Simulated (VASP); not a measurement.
# Al16GeN15 (a cell with a defect) in VASP: notebook

Runs on Al16GeN15 (a cell with a defect). Level: PBE. Tasks: single point.

All numbers are computed with VASP 6.6.1; they aren't measurements. Logs are shortened: lines on timing, memory, paths and dates and some standing lists are left out, and cuts for length are marked.

## (1) The cell of the first run

The cell holds a defect, 32 atoms: a = 6.260 Å, b = 6.260 Å, c = 10.035 Å, α = 90.00°, β = 90.00°, γ = 120.00°.

## (2) Single point, PBE

The input, INCAR:

```
  PREC = Accurate
  ENCUT = 520
  EDIFF = 1E-7
  ISMEAR = -1
  SIGMA = 0.01
  LREAL = Auto
  LASPH = T
  NELM = 100
  ALGO = Normal
  ISIF = 2
  LWAVE = F
  LCHARG = T
  GGA = PE
  LELF = T
  LVHAR = T
  NBANDS = 90
  NELECT = 136.0
```

The input, KPOINTS:

```
Automatic mesh
0
Gamma
  2 2 2
  0.5 0.5 0.5
```

The input, POSCAR:

```
Al16GeN15
1.0
    6.2595139128      0.0000000578      0.0000000000
   -3.1297570064      5.4208980350      0.0000000000
    0.0000000000      0.0000000000     10.0348065929
Al N Ge
16 15 1
Direct
    0.3365027521      0.1606431354      0.2498647620
    0.1576777036      0.3393002229      0.5017066783
    0.3269940979      0.1716795798      0.7514965399
    0.1671305898      0.3290878017      1.0061098698
    0.3364607241      0.6612181353      0.2564040634
    0.1829766987      0.8630968617      0.5074027981
    0.3257239581      0.6612378937      0.7545608725
    0.1888844209      0.8396416378      0.9907154117
    0.8363957568      0.1613001479      0.2560916408
    0.6341182996      0.3136790511      0.5069630972
    0.8362980536      0.1714063071      0.7545667266
    0.6570963223      0.3081987098      0.9907381634
    0.8567686071      0.6405587273      0.1785798107
    0.6381140341      0.8583942578      0.5235822223
    0.8294804138      0.6692117650      0.7545975285
    0.6656259062      0.8301610467      0.9999482450
    0.3209805539      0.1759577913      0.4382821502
    0.1703811575      0.3274322960      0.1951893426
    0.3293212824      0.1676575280      0.9369820135
    0.1632666438      0.3338449987      0.6903915529
    0.3180332986      0.6769304233      0.4462086916
    0.1996498007      0.8360956430      0.1754324404
    0.3356413186      0.6577056653      0.9411128847
    0.1645977235      0.8347906399      0.6961865454
    0.8199053155      0.1780932411      0.4458487434
    0.6608746052      0.2977290935      0.1754648384
    0.8375565918      0.1600545454      0.9414736328
    0.6648684090      0.3346820455      0.6959891219
    0.6808341919      0.8178457179      0.2015964542
    0.8361069763      0.6606242887      0.9525198728
    0.6611175725      0.8360790317      0.7052094323
    0.8104311952      0.6867460871      0.4001553449
```

Potentials or basis: VASP PAW PBE potentials, release 64 (Al, N, Ge_d).

Launch:

```
$ cat potpaw_PBE.64/Al/POTCAR potpaw_PBE.64/N/POTCAR potpaw_PBE.64/Ge_d/POTCAR > POTCAR
$ mpirun -np 1 vasp_std > vasp.out
```

OUTCAR:

```text
PREC = Accurate
   ENCUT = 520
   EDIFF = 1E-7
   ISMEAR = -1
   LREAL = Auto
   LASPH = T
   NELM = 100
   ISIF = 2
   GGA = PE
   NELECT = 136.0

 ion  position               nearest neighbor table
   1  0.337  0.161  0.250-  18 1.89  17 1.90  26 1.92  22 1.92  10 3.04   6 3.05   4 3.06   5 3.13
                             9 3.13  12 3.13   8 3.13   9 3.13   5 3.13   2 3.18  13 3.22  13 3.22
   2  0.158  0.339  0.502-  17 1.88  20 1.89  21 1.91  25 1.92   5 3.02   9 3.02   6 3.06  10 3.07
                            11 3.08   7 3.08   3 3.10  14 3.14  14 3.15   1 3.18  10 3.20   6 3.20
   3  0.327  0.172  0.751-  19 1.86  20 1.87  24 1.91  28 1.91  10 2.97   6 2.97  12 3.00   8 3.01
                             7 3.07  11 3.07   4 3.08   2 3.10  15 3.13  15 3.13  11 3.19   7 3.19
   4  0.167  0.329  0.006-  19 1.89  23 1.90  18 1.90  27 1.90   1 3.06   3 3.08   9 3.08   5 3.09
                            11 3.10   7 3.10  16 3.13  16 3.13  12 3.13   8 3.13   8 3.14  12 3.14
   5  0.336  0.661  0.256-  22 1.88  18 1.91  21 1.91  29 1.95   2 3.02  13 3.04   4 3.09   1 3.13
                             9 3.13   9 3.13  16 3.13   1 3.13  14 3.15   6 3.17   8 3.20
   6  0.183  0.863  0.507-  17 1.84  21 1.85  24 1.90  32 2.29  10 2.82  14 2.87   3 2.97   1 3.05
                             2 3.06   7 3.11  15 3.14   5 3.17   2 3.20
   7  0.326  0.661  0.755-  23 1.87  31 1.88  20 1.89  24 1.91  14 2.88   8 2.92  11 3.06   3 3.07
                            16 3.08   2 3.08   4 3.10   6 3.11  15 3.13  15 3.13   3 3.19  11 3.19
   8  0.189  0.840  0.991-  23 1.85  22 1.86  19 1.86  30 1.95  13 2.61   7 2.92  12 2.93   3 3.01
                            16 3.02  15 3.07   1 3.13   4 3.13   4 3.14   5 3.20  16 3.25  12 3.33
   9  0.836  0.161  0.256-  26 1.88  18 1.91  25 1.91  29 1.94   2 3.02  13 3.04   4 3.08   1 3.13
                             5 3.13   5 3.13   1 3.13  16 3.14  14 3.16  10 3.17  12 3.20
  10  0.634  0.314  0.507-  17 1.84  25 1.85  28 1.90  32 2.29   6 2.82  14 2.87   3 2.97   1 3.04
                             2 3.07  11 3.11  15 3.15   9 3.17   2 3.20
  11  0.836  0.171  0.755-  27 1.88  31 1.88  20 1.89  28 1.91  14 2.88  12 2.93   7 3.06   3 3.07
                             2 3.08  16 3.08   4 3.10  10 3.11  15 3.12  15 3.14   3 3.19   7 3.19
  12  0.657  0.308  0.991-  27 1.85  26 1.86  19 1.86  30 1.95  13 2.62  11 2.93   8 2.93   3 3.00
                            16 3.02  15 3.07   1 3.13   4 3.13   4 3.14   9 3.20  16 3.24   8 3.33
  13  0.857  0.641  0.179-  26 1.87  22 1.87  29 1.93  30 2.28  32 2.28   8 2.61  12 2.62  16 2.73
                             9 3.04   5 3.04   1 3.22   1 3.22
  14  0.638  0.858  0.524-  31 1.84  25 1.91  21 1.91  32 2.24  10 2.87   6 2.87   7 2.88  11 2.88
                            15 3.10   2 3.14   2 3.15   5 3.15   9 3.16
  15  0.829  0.669  0.755-  31 1.88  28 1.91  24 1.91  30 1.99  16 3.03   8 3.07  12 3.07  14 3.10
                            11 3.12   7 3.13   3 3.13   3 3.13   7 3.13   6 3.14  11 3.14  10 3.15
  16  0.666  0.830  1.000-  27 1.88  23 1.88  30 1.90  29 2.03  13 2.73   8 3.02  12 3.02  15 3.03
                             7 3.08  11 3.08   4 3.13   5 3.13   4 3.13   9 3.14  12 3.24   8 3.25
  17  0.321  0.176  0.438-  10 1.84   6 1.84   2 1.88   1 1.90
  18  0.170  0.327  0.195-   1 1.89   4 1.90   5 1.91   9 1.91
  19  0.329  0.168  0.937-   3 1.86  12 1.86   8 1.86   4 1.89
  20  0.163  0.334  0.690-   3 1.87  11 1.89   7 1.89   2 1.89
  21  0.318  0.677  0.446-   6 1.85  14 1.91   5 1.91   2 1.91
  22  0.200  0.836  0.175-   8 1.86  13 1.87   5 1.88   1 1.92
  23  0.336  0.658  0.941-   8 1.85   7 1.87  16 1.88   4 1.90
  24  0.165  0.835  0.696-   6 1.90   7 1.91  15 1.91   3 1.91
  25  0.820  0.178  0.446-  10 1.85  14 1.91   9 1.91   2 1.92
  26  0.661  0.298  0.175-  12 1.86  13 1.87   9 1.88   1 1.92
  27  0.838  0.160  0.941-  12 1.85  11 1.88  16 1.88   4 1.90
  28  0.665  0.335  0.696-  10 1.90  15 1.91  11 1.91   3 1.91
  29  0.681  0.818  0.202-  13 1.93   9 1.94   5 1.95  16 2.03
  30  0.836  0.661  0.953-  16 1.90  12 1.95   8 1.95  15 1.99  13 2.28
  31  0.661  0.836  0.705-  14 1.84  15 1.88  11 1.88   7 1.88
  32  0.810  0.687  0.400-  14 2.24  13 2.28   6 2.29  10 2.29

  LATTYP: Found a hexagonal cell.
 ALAT       =     6.2595139128
 C/A-ratio  =     1.6031287306

  Lattice vectors:

 A1 = (   6.2595139128,   0.0000000578,   0.0000000000)
 A2 = (  -3.1297570064,   5.4208980350,   0.0000000000)
 A3 = (   0.0000000000,   0.0000000000,  10.0348065929)

Analysis of symmetry for initial positions (statically):
=====================================================================
 Subroutine PRICEL returns:
 Original cell was already a primitive cell.

 Routine SETGRP: Setting up the symmetry group for a
 hexagonal supercell.

 Subroutine GETGRP returns: Found  1 space group operations
 (whereof  1 operations were pure point group operations)
 out of a pool of 24 trial point group operations.

The static configuration has the point symmetry C_1 .

Analysis of symmetry for dynamics (positions and initial velocities):
=====================================================================
 Subroutine PRICEL returns:
 Original cell was already a primitive cell.

[... 120 lines left out ...]
 Found     12 irreducible k-points:

 Following reciprocal coordinates:
            Coordinates               Weight
  0.250000  0.250000  0.250000      2.000000
 -0.250000  0.500000  0.250000      2.000000
  0.500000  0.250000  0.250000      2.000000
 -0.250000 -0.250000  0.250000      2.000000
  0.250000  0.500000  0.250000      2.000000
  0.500000 -0.250000  0.250000      2.000000
 -0.250000  0.250000  0.250000      2.000000
 -0.250000  0.000000  0.250000      2.000000
  0.000000 -0.250000  0.250000      2.000000
  0.250000 -0.250000  0.250000      2.000000
  0.250000  0.000000  0.250000      2.000000
  0.000000  0.250000  0.250000      2.000000
   k-points           NKPTS =     12   k-points in BZ     NKDIM =     12   number of bands    NBANDS=     90
   number of dos      NEDOS =    301   number of ions     NIONS =     32
   total plane-waves  NPLWV = 184320
   dimension x,y,z NGX =    48 NGY =   48 NGZ =   80
   dimension x,y,z NGXF=    96 NGYF=   96 NGZF=  160
   ions per type =              16  15   1
   NGX,Y,Z   is equivalent  to a cutoff of  12.75, 12.75, 13.25 a.u.
   NGXF,Y,Z  is equivalent  to a cutoff of  25.50, 25.50, 26.51 a.u.
 SYSTEM =  unknown system
   PREC   = accura    normal or accurate (medium, high low for compatibility)
   ISTART =      0    job   : 0-new  1-cont  2-samecut
   ICHARG =      2    charge: 1-file 2-atom 10-const
   ISPIN  =      1    spin polarized calculation?
   LNONCOLLINEAR =      F non collinear calculations
   LSORBIT =      F    spin-orbit coupling
   LASPH  =      T    aspherical Exc in radial PAW
   ENCUT  =  520.0 eV  38.22 Ry    6.18 a.u.  11.64 11.64 18.66*2*pi/ulx,y,z
   NELM   =    100;   NELMIN=  2; NELMDL= -5     # of ELM steps
   EDIFF  = 0.1E-06   stopping-criterion for ELM
   LREAL  =      T    real-space projection
   EDIFFG = 0.1E-05   stopping-criterion for IOM
   NSW    =      0    number of steps for IOM
   IBRION =     -1    ionic relax: 0-MD 1-quasi-New 2-CG
   NFREE  =      0    steps in history (QN), initial steepest desc. (CG)
   ISIF   =      2    stress and relaxation
   ISYM   =      2    0-nonsym 1-usesym 2-fastsym
   POTIM  = 0.5000    time-step for ionic-motion
   TEBEG  =    0.0;   TEEND  =   0.0 temperature during run
   PSTRESS=    0.0 pullay stress
   NELECT =     136.0000    total number of electrons
   NUPDOWN=      -1.0000    fix difference up-down
   EMIN   =  10.00;   EMAX   =-10.00  energy-range for DOS
   EFERMI =   0.00;   METHOD = LEGACY
   ISMEAR =    -1;   SIGMA  =   0.01  broadening in eV -4-tet -1-fermi 0-gaus
   EFERMI_NEDOS =   21; number of points for ismear=-14 and -15
   IALGO  =     38    algorithm
   IMIX   =      4    mixing-type and parameters
     AMIX     =   0.40;   BMIX     =  1.00
     AMIX_MAG =   1.60;   BMIX_MAG =  1.00
  volume/ion in A,a.u.               =      10.64        71.81
  Fermi-wavevector in a.u.,A,eV,Ry     =   1.205630  2.278311 19.776675  1.453545
  Thomas-Fermi vector in A             =   2.341321
   LORBIT       =      0    0 simple, 1 ext, 2 COOP (PROOUT), +10 PAW based schemes
   GGA     = PE    functional components
   LHFCALC =     F    Hartree Fock is set to
   AEXX    =    0.0000 exact exchange contribution
   IVDW    =     0    specifies the selected vdW correction
   LEPSILON=     F    determine dielectric tensor
   LRPA    =     F    only Hartree local field effects (RPA)
 non-spin polarized calculation
  energy-cutoff  :      520.00
  volume of cell :      340.50
 maximum number of plane-waves:      9165
 NGX is ok and might be reduce to    48

 number of electron     135.9999988 magnetization

 Free energy of the ion-electron system (eV)
  ---------------------------------------------------
  ext. energy  EPLUGINS =         0.00000000
  ---------------------------------------------------
  free energy    TOTEN  =      -233.23840504 eV

  energy without entropy =     -233.23395014  energy(sigma->0) =     -233.23617759

 E-fermi :   8.4711     XC(G=0): -10.9528

 val. band max:        8.4342522985   @ k =   0.2500  -0.2500   0.2500
 cond. band min:       8.4807557711   @ k =  -0.2500   0.2500   0.2500
 fundamental gap:      0.0465034726
 Fermi energy:         8.4710603818

 k-point     1 :       0.2500    0.2500    0.2500
  band No.  band energies     occupation
      1     -15.4315      2.00000
      2     -15.4175      2.00000
      3     -15.3800      2.00000
      4     -15.2458      2.00000
      5     -15.1981      2.00000
      6      -8.3700      2.00000
[... 985 lines left out ...]
     79      12.4997      0.00000
     80      12.6323      0.00000
 [bands above 80 left out]

------------------------ aborting loop because EDIFF is reached ----------------------------------------

  FORCE on cell =-STRESS in cart. coord.  units (eV):
  Direction    XX          YY          ZZ          XY          YZ          ZX
  --------------------------------------------------------------------------------------
  -------------------------------------------------------------------------------------
  Total        9.3531311      9.7383415      8.7790135      0.0599317      3.7284869     -6.3690970
  in kB       44.0095318     45.8220723     41.3081214      0.2819984     17.5437468    -29.9686784
  external PRESSURE =      43.7132418 kB  Pullay stress =       0.0000000 kB

 VOLUME and BASIS-vectors are now :
 -----------------------------------------------------------------------------
  energy-cutoff  :      520.00
  volume of cell :      340.50
      direct lattice vectors                 reciprocal lattice vectors
     6.259513913  0.000000058  0.000000000     0.159756813  0.092235641  0.000000000
    -3.129757006  5.420898035  0.000000000    -0.000000002  0.184471279  0.000000000
     0.000000000  0.000000000 10.034806593     0.000000000  0.000000000  0.099653141

 POSITION                                       TOTAL-FORCE (eV/Angst)
 -----------------------------------------------------------------------------------
      1.60357      0.87083      2.50734         0.173391     -0.101461     -0.516742
     -0.07494      1.83931      5.03453        -0.465885      0.257204      0.047160
      1.50951      0.93066      7.54112         0.186004     -0.082994      0.053389
      0.01619      1.78395      0.06131        -0.105667      0.039129     -0.147885
      0.03663      3.58440      2.57297         0.313719      0.072896     -0.236970
     -1.55594      4.67876      5.09169         0.100514     -0.435899      0.387317
[... 24 lines left out ...]
      1.52155      4.53230      7.07664        -0.168683      0.103863      0.102245
      2.92356      3.72278      4.01548         0.134605     -0.074072     -0.232504
 -----------------------------------------------------------------------------------
    total drift:                                0.008250     -0.014083      0.010811

  FREE ENERGIE OF THE ION-ELECTRON SYSTEM (eV)
  ---------------------------------------------------
  free  energy   TOTEN  =      -233.2384050383 eV

  energy  without entropy=     -233.2339501368  energy(sigma->0) =     -233.23617759
```

Wall time 30 min (1 thread of Intel Xeon 8259CL, shared host); peak memory 0.57 GiB.

What came out:

| Quantity | Value |
| --- | --- |
| Free energy | -233.2384 eV |
| Largest force | 0.765 eV/Å |

Forces on the atoms (eV/Å):
```
Al   0.173 -0.101 -0.517
Al  -0.466  0.257  0.047
Al   0.186 -0.083  0.053
Al  -0.106  0.039 -0.148
Al   0.314  0.073 -0.237
Al   0.101 -0.436  0.387
Al   0.072 -0.043 -0.039
Al  -0.131  0.072 -0.112
Al   0.089 -0.296 -0.228
Al   0.438  0.140  0.427
Al   0.039 -0.034 -0.002
Al  -0.122  0.070 -0.098
Al  -0.174  0.098  0.047
Al  -0.255  0.143 -0.181
Al   0.210 -0.131 -0.133
Al  -0.179  0.120  0.107
N    0.216 -0.115  0.237
N   -0.250  0.137  0.170
N    0.126 -0.084 -0.004
N   -0.125  0.099 -0.055
N    0.300 -0.118  0.045
N   -0.258  0.052  0.243
N    0.159 -0.066  0.005
N   -0.150  0.146  0.130
N    0.242 -0.165  0.071
N   -0.160  0.207  0.240
N    0.220 -0.059 -0.053
N   -0.276 -0.019  0.106
N   -0.465  0.202 -0.572
N    0.268 -0.133  0.194
N   -0.169  0.104  0.102
Ge   0.135 -0.074 -0.233
```

Caveat: the k points lie up to 0.58 Å⁻¹ apart; the cell carries a net charge on a neutralising background, which shifts energy and pressure; the cell is charged against a uniform background, so pressure and absolute levels hang on convention.

## (3) Single point, PBE

The input, INCAR:

```
SYSTEM = Al16GeN15
ALGO     = Normal         ! electronic algorithm
EDIFF    = 1E-6           ! SCF threshold, eV
ENCUT    = 520            ! plane-wave cutoff, eV
GGA      = PE             ! functional
GGA_COMPAT= .FALSE.      
ISIF     = 2              ! what is computed and relaxed
ISMEAR   = -1             ! smearing method
LASPH    = .TRUE.         ! aspherical terms in the spheres
LCHARG   = .FALSE.        ! write CHGCAR
LREAL    = Auto         
LWAVE    = .FALSE.        ! write WAVECAR
NBANDS   = 90             ! bands
NELECT   = 136.0        
NELM     = 120            ! most SCF steps
PREC     = Accurate       ! precision mode
SIGMA    = 0.01           ! smearing width, eV
```

The input, KPOINTS:

```
k-points
0
G
  1 1 1
  0 0 0
```

POSCAR is that of step 2.

Potentials or basis: VASP PAW PBE potentials, release 64 (Al, N, Ge_d).

Launch:

```
$ cat potpaw_PBE.64/Al/POTCAR potpaw_PBE.64/N/POTCAR potpaw_PBE.64/Ge_d/POTCAR > POTCAR
$ mpirun -np 1 vasp_gam > vasp.out
```

Wall time 2.8 min (1 thread of Intel Xeon 8481C, shared host); peak memory 0.42 GiB.

Results (log left out):

| Quantity | Value |
| --- | --- |
| Free energy | -223.4592 eV |
| Largest force | 2.218 eV/Å |

Forces on the atoms (eV/Å):
```
Al   0.320 -0.187 -0.938
Al  -0.087  0.042 -0.095
Al   0.226 -0.116 -0.165
Al  -0.095  0.037 -0.667
Al   0.408  0.201 -1.201
Al  -0.269  0.531  0.027
Al   0.077  0.000 -0.186
Al  -0.060  0.071 -0.194
Al   0.029 -0.449 -1.193
Al  -0.597 -0.026  0.077
Al   0.008 -0.054 -0.152
Al  -0.087  0.004 -0.184
Al  -0.389  0.231  0.569
Al  -0.580  0.320  0.506
Al   0.271 -0.167 -0.439
Al  -0.275  0.179 -0.138
N    0.950 -0.531  1.332
N   -0.534  0.299  0.948
N    0.099 -0.058  0.099
N   -0.183  0.122 -0.052
N    0.373 -0.192  0.667
N   -0.080  0.008  0.096
N    0.205 -0.025  0.132
N   -0.186  0.067  0.458
N    0.350 -0.200  0.669
N   -0.040  0.075  0.105
N    0.200 -0.124  0.086
N   -0.219  0.064  0.427
N   -0.622  0.295  0.188
N    0.288 -0.140  0.854
N   -0.262  0.147  0.408
Ge   0.760 -0.425 -2.040
```

Levels at points of the mesh, in eV from the Fermi level:
```csv
k point,band 64,band 65,band 66,band 67,band 68,band 69,band 70,band 71,band 72,band 73
"(0.00, 0.00, 0.00)",-2.86,-2.57,-2.53,-1.01,-0.05,0.05,1.12,2.28,2.37,2.58
```

Caveat: the k points lie up to 1.16 Å⁻¹ apart, too coarse for converged energies, forces and pressures; the cell carries a net charge on a neutralising background, which shifts energy and pressure; the cell is charged against a uniform background, so pressure and absolute levels hang on convention.
